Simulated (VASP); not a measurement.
# In3BiN2 (P6/mmm) in VASP: single point with PBE

Aim: the single point of In3BiN2 with PBE.

Program: VASP 6.6.1. These are calculated values, not measurements. Logs are shortened: lines on timing, memory, paths and dates and some standing lists are left out, and cuts for length are marked.

## 1. The cell of the first run

The structure is hexagonal, space group P6/mmm (No. 191). Conventional cell: a = 6.344 Å, b = 6.344 Å, c = 3.162 Å, α = 90.00°, β = 90.00°, γ = 120.00°. Within 3.2 Å of In (site symmetry mmm) lie 4 N at 2.42 Å and 6 In at 3.16 to 3.17 Å. Bi (site symmetry 6/mmm) has 2 Bi at 3.16 Å and 12 In at 3.54 Å and 6 N at 3.66 Å within 4.2 Å. Within 3.2 Å of N (site symmetry -6m2) lie 6 In at 2.42 Å and 2 N at 3.16 Å.

The cell was generated, and may not be a known phase.

## 2. Single point, PBE

INCAR

```
SYSTEM = In3BiN2
PREC = Accurate
ENCUT = 600
EDIFF = 1E-6
ISMEAR = 0
SIGMA = 0.15
LREAL = .FALSE.
LASPH = .TRUE.
NELM = 120
ALGO = Normal
ISIF = 2
LWAVE = .FALSE.
LCHARG = .FALSE.
GGA = PE
NBANDS = 41
GGA_COMPAT = .FALSE.
```

KPOINTS

```
Automatic mesh
0
G
  2 2 3
  0 0 0
```

POSCAR

```
In3BiN2
1.0
    6.3440068334     -0.0000000030      0.0000000000
   -3.1720034141      5.4940710810      0.0000000000
    0.0000000000      0.0000000000      3.1624252269
In Bi N
3 1 2
Direct
    0.5000000000      0.0000000000      0.5000000000
    0.5000000000      0.5000000000      0.5000000000
    0.0000000000      0.5000000000      0.5000000000
    0.0000000000      0.0000000000      0.0000000000
    0.3333333333      0.6666666667      0.0000000000
    0.6666666667      0.3333333333      0.0000000000
```

Potentials or basis: VASP PAW PBE potentials, release 64 (In_d, Bi_d, N).

Run with:

```console
> cat potpaw_PBE.64/In_d/POTCAR potpaw_PBE.64/Bi_d/POTCAR potpaw_PBE.64/N/POTCAR > POTCAR
> mpirun -np 1 vasp_std > vasp.out
```

OUTCAR:

```text
SYSTEM = In3BiN2
   PREC = Accurate
   ENCUT = 600
   EDIFF = 1E-6
   ISMEAR = 0
   LREAL = .FALSE.
   LASPH = .TRUE.
   NELM = 120
   ISIF = 2
   GGA = PE

 ion  position               nearest neighbor table
   1  0.500  0.000  0.500-   5 2.42   6 2.42   5 2.42   6 2.42   2 3.17   2 3.17   3 3.17   3 3.17
                             4 3.54   4 3.54   4 3.54   4 3.54
   2  0.500  0.500  0.500-   5 2.42   6 2.42   5 2.42   6 2.42   1 3.17   1 3.17   3 3.17   3 3.17
                             4 3.54   4 3.54   4 3.54   4 3.54
   3  0.000  0.500  0.500-   5 2.42   6 2.42   5 2.42   6 2.42   1 3.17   1 3.17   2 3.17   2 3.17
                             4 3.54   4 3.54   4 3.54   4 3.54
   4  0.000  0.000  0.000-   3 3.54   3 3.54   3 3.54   3 3.54   2 3.54   2 3.54   2 3.54   2 3.54
                             1 3.54   1 3.54   1 3.54   1 3.54
   5  0.333  0.667  0.000-   1 2.42   1 2.42   3 2.42   3 2.42   2 2.42   2 2.42
   6  0.667  0.333  0.000-   1 2.42   1 2.42   3 2.42   3 2.42   2 2.42   2 2.42

  LATTYP: Found a hexagonal cell.
 ALAT       =     6.3440068334
 C/A-ratio  =     0.4984901987

  Lattice vectors:

 A1 = (   6.3440068334,  -0.0000000030,   0.0000000000)
 A2 = (  -3.1720034141,   5.4940710810,   0.0000000000)
 A3 = (   0.0000000000,   0.0000000000,   3.1624252269)

Analysis of symmetry for initial positions (statically):
=====================================================================
 Subroutine PRICEL returns:
 Original cell was already a primitive cell.

 Routine SETGRP: Setting up the symmetry group for a
 hexagonal supercell.

 Subroutine GETGRP returns: Found 24 space group operations
 (whereof 24 operations were pure point group operations)
 out of a pool of 24 trial point group operations.

The static configuration has the point symmetry D_6h.

Analysis of symmetry for dynamics (positions and initial velocities):
=====================================================================
 Subroutine PRICEL returns:
 Original cell was already a primitive cell.

 Routine SETGRP: Setting up the symmetry group for a
 hexagonal supercell.

 Subroutine GETGRP returns: Found 24 space group operations
 (whereof 24 operations were pure point group operations)
 out of a pool of 24 trial point group operations.

The dynamic configuration has the point symmetry D_6h.

 Subroutine INISYM returns: Found 24 space group operations
 (whereof 24 operations are pure point group operations),
 and found     1 'primitive' translations

----------------------------------------------------------------------------------------

                                     Primitive cell

  volume of cell :     110.2245

  direct lattice vectors                    reciprocal lattice vectors
     6.344006833 -0.000000003  0.000000000     0.157629086  0.091007195  0.000000000
    -3.172003414  5.494071081  0.000000000     0.000000000  0.182014391  0.000000000
     0.000000000  0.000000000  3.162425227     0.000000000  0.000000000  0.316213010

  length of vectors
     6.344006833  6.344006833  3.162425227     0.182014391  0.182014391  0.316213010

  position of ions in fractional coordinates (direct lattice)
     0.500000000  1.000000000  0.500000000
     0.500000000  0.500000000  0.500000000
     0.000000000  0.500000000  0.500000000
     0.000000000  0.000000000  0.000000000
     0.333333333  0.666666667  0.000000000
     0.666666667  0.333333333  0.000000000

  ion indices of the primitive-cell ions
   primitive index   ion index
                 1           1
                 2           2
                 3           3
                 4           4
                 5           5
                 6           6

----------------------------------------------------------------------------------------

 KPOINTS: Automatic mesh

Automatic generation of k-mesh.
 Grid dimensions read from file:
 generate k-points for:    2    2    3

 Generating k-lattice:

  Cartesian coordinates                     Fractional coordinates (reciprocal lattice)
     0.078814543  0.045503598  0.000000000     0.500000000  0.000000000  0.000000000
     0.000000000  0.091007195  0.000000000    -0.000000000  0.500000000  0.000000000
     0.000000000  0.000000000  0.105404337     0.000000000  0.000000000  0.333333333

  Length of vectors
     0.091007195  0.091007195  0.105404337

  Shift w.r.t. Gamma in fractional coordinates (k-lattice)
     0.000000000  0.000000000  0.000000000

 Subroutine IBZKPT returns following result:
 ===========================================

 Found      4 irreducible k-points:

 Following reciprocal coordinates:
            Coordinates               Weight
  0.000000  0.000000  0.000000      1.000000
  0.500000 -0.000000  0.000000      3.000000
  0.000000  0.000000  0.333333      2.000000
  0.500000 -0.000000  0.333333      6.000000
   k-points           NKPTS =      4   k-points in BZ     NKDIM =      4   number of bands    NBANDS=     41
   number of dos      NEDOS =    301   number of ions     NIONS =      6
   total plane-waves  NPLWV =  81648
   dimension x,y,z NGX =    54 NGY =   54 NGZ =   28
   dimension x,y,z NGXF=   108 NGYF=  108 NGZF=   56
   ions per type =               3   1   2
   NGX,Y,Z   is equivalent  to a cutoff of  14.15, 14.15, 14.72 a.u.
   NGXF,Y,Z  is equivalent  to a cutoff of  28.30, 28.30, 29.44 a.u.
 SYSTEM =  In3BiN2
   PREC   = accura    normal or accurate (medium, high low for compatibility)
   ISTART =      0    job   : 0-new  1-cont  2-samecut
   ICHARG =      2    charge: 1-file 2-atom 10-const
   ISPIN  =      1    spin polarized calculation?
   LNONCOLLINEAR =      F non collinear calculations
   LSORBIT =      F    spin-orbit coupling
   LASPH  =      T    aspherical Exc in radial PAW
   ENCUT  =  600.0 eV  44.10 Ry    6.64 a.u.  12.67 12.67  6.32*2*pi/ulx,y,z
   NELM   =    120;   NELMIN=  2; NELMDL= -5     # of ELM steps
   EDIFF  = 0.1E-05   stopping-criterion for ELM
   LREAL  =      F    real-space projection
   EDIFFG = 0.1E-04   stopping-criterion for IOM
   NSW    =      0    number of steps for IOM
   IBRION =     -1    ionic relax: 0-MD 1-quasi-New 2-CG
   NFREE  =      0    steps in history (QN), initial steepest desc. (CG)
   ISIF   =      2    stress and relaxation
   ISYM   =      2    0-nonsym 1-usesym 2-fastsym
   POTIM  = 0.5000    time-step for ionic-motion
   TEBEG  =    0.0;   TEEND  =   0.0 temperature during run
   PSTRESS=    0.0 pullay stress
   NELECT =      64.0000    total number of electrons
   NUPDOWN=      -1.0000    fix difference up-down
   EMIN   =  10.00;   EMAX   =-10.00  energy-range for DOS
   EFERMI =   0.00;   METHOD = LEGACY
   ISMEAR =     0;   SIGMA  =   0.15  broadening in eV -4-tet -1-fermi 0-gaus
   EFERMI_NEDOS =   21; number of points for ismear=-14 and -15
   IALGO  =     38    algorithm
   IMIX   =      4    mixing-type and parameters
     AMIX     =   0.40;   BMIX     =  1.00
     AMIX_MAG =   1.60;   BMIX_MAG =  1.00
  volume/ion in A,a.u.               =      18.37       123.97
  Fermi-wavevector in a.u.,A,eV,Ry     =   1.365763  2.580918 25.379074  1.865309
  Thomas-Fermi vector in A             =   2.491963
   LORBIT       =      0    0 simple, 1 ext, 2 COOP (PROOUT), +10 PAW based schemes
   GGA     = PE    functional components
   LHFCALC =     F    Hartree Fock is set to
   AEXX    =    0.0000 exact exchange contribution
   IVDW    =     0    specifies the selected vdW correction
   LEPSILON=     F    determine dielectric tensor
   LRPA    =     F    only Hartree local field effects (RPA)
 non-spin polarized calculation
 Gauss-broadening in eV      SIGMA  =   0.15
  energy-cutoff  :      600.00
  volume of cell :      110.22
 maximum number of plane-waves:      3696
 NGX is ok and might be reduce to    54

 number of electron      64.0000017 magnetization

 Free energy of the ion-electron system (eV)
  ---------------------------------------------------
  ext. energy  EPLUGINS =         0.00000000
  ---------------------------------------------------
  free energy    TOTEN  =       -24.46294754 eV

  energy without entropy =      -24.45929161  energy(sigma->0) =      -24.46111958

 E-fermi :   8.5474     XC(G=0): -11.0656

 val. band max:        8.2990890995   @ k =   0.0000   0.0000   0.3333
 cond. band min:       8.7961152205   @ k =   0.0000   0.0000   0.3333
 fundamental gap:      0.4970261210
 Fermi energy:         8.5474022817

 k-point     1 :       0.0000    0.0000    0.0000
  band No.  band energies     occupation
      1     -14.0600      2.00000
      2     -13.8888      2.00000
      3     -13.8888      2.00000
      4     -13.7877      2.00000
      5     -13.7877      2.00000
      6      -7.4611      2.00000
[... 33 lines left out ...]
     40      16.7262      0.00000
     41      16.9203      0.00000

 k-point     2 :       0.5000   -0.0000    0.0000
  band No.  band energies     occupation
      1     -14.0598      2.00000
      2     -13.8885      2.00000
      3     -13.8878      2.00000
      4     -13.7876      2.00000
      5     -13.7874      2.00000
      6      -7.1460      2.00000
[... 33 lines left out ...]
     40      15.9411      0.00000
     41      17.6824      0.00000

 k-point     3 :       0.0000    0.0000    0.3333
  band No.  band energies     occupation
      1     -13.8853      2.00000
      2     -13.8853      2.00000
      3     -13.8772      2.00000
      4     -13.8772      2.00000
      5     -13.7810      2.00000
      6      -7.3776      2.00000
[... 33 lines left out ...]
     40      14.4191      0.00000
     41      15.0279      0.00000

 k-point     4 :       0.5000   -0.0000    0.3333
  band No.  band energies     occupation
      1     -13.8861      2.00000
      2     -13.8856      2.00000
      3     -13.8774      2.00000
      4     -13.8773      2.00000
      5     -13.7810      2.00000
      6      -7.1686      2.00000
[... 33 lines left out ...]
     40      14.0080      0.00000
     41      15.4496      0.00000

------------------------ aborting loop because EDIFF is reached ----------------------------------------

  FORCE on cell =-STRESS in cart. coord.  units (eV):
  Direction    XX          YY          ZZ          XY          YZ          ZX
  --------------------------------------------------------------------------------------
  -------------------------------------------------------------------------------------
  Total        0.0898814      0.0898814     -0.0560386      0.0000000      0.0000000      0.0000000
  in kB        1.3064786      1.3064786     -0.8145534      0.0000000      0.0000000      0.0000000
  external PRESSURE =       0.5994679 kB  Pullay stress =       0.0000000 kB

 VOLUME and BASIS-vectors are now :
 -----------------------------------------------------------------------------
  energy-cutoff  :      600.00
  volume of cell :      110.22
      direct lattice vectors                 reciprocal lattice vectors
     6.344006833 -0.000000003  0.000000000     0.157629086  0.091007195  0.000000000
    -3.172003414  5.494071081  0.000000000     0.000000000  0.182014391  0.000000000
     0.000000000  0.000000000  3.162425227     0.000000000  0.000000000  0.316213010

 POSITION                                       TOTAL-FORCE (eV/Angst)
 -----------------------------------------------------------------------------------
      3.17200     -0.00000      1.58121         0.000000      0.000000      0.000000
      1.58600      2.74704      1.58121         0.000000      0.000000      0.000000
     -1.58600      2.74704      1.58121         0.000000      0.000000      0.000000
      0.00000      0.00000      0.00000         0.000000      0.000000      0.000000
      0.00000      3.66271      0.00000         0.000000     -0.000000      0.000000
      3.17200      1.83136      0.00000        -0.000000      0.000000      0.000000
 -----------------------------------------------------------------------------------
    total drift:                                0.000000      0.000000      0.000000

  FREE ENERGIE OF THE ION-ELECTRON SYSTEM (eV)
  ---------------------------------------------------
  free  energy   TOTEN  =       -24.4629475433 eV

  energy  without entropy=      -24.4592916096  energy(sigma->0) =      -24.46111958
```

Run time: 34 s. Hardware: 1 thread of Intel Xeon (Emerald Rapids), shared host; peak memory 0.27 GiB.

Results:

| Property | Result |
| --- | --- |
| Free energy | -24.4629 eV |
| Pressure | 0.1 GPa |
| Band gap on the k mesh | 0.50 eV |

Stress tensor (GPa, compression positive):
```
 0.13  0.00  0.00
 0.00  0.13  0.00
 0.00  0.00 -0.08
```

Caveat: the k points lie up to 0.66 Å⁻¹ apart; spin-orbit coupling is left out, which moves the levels of the heavy elements.
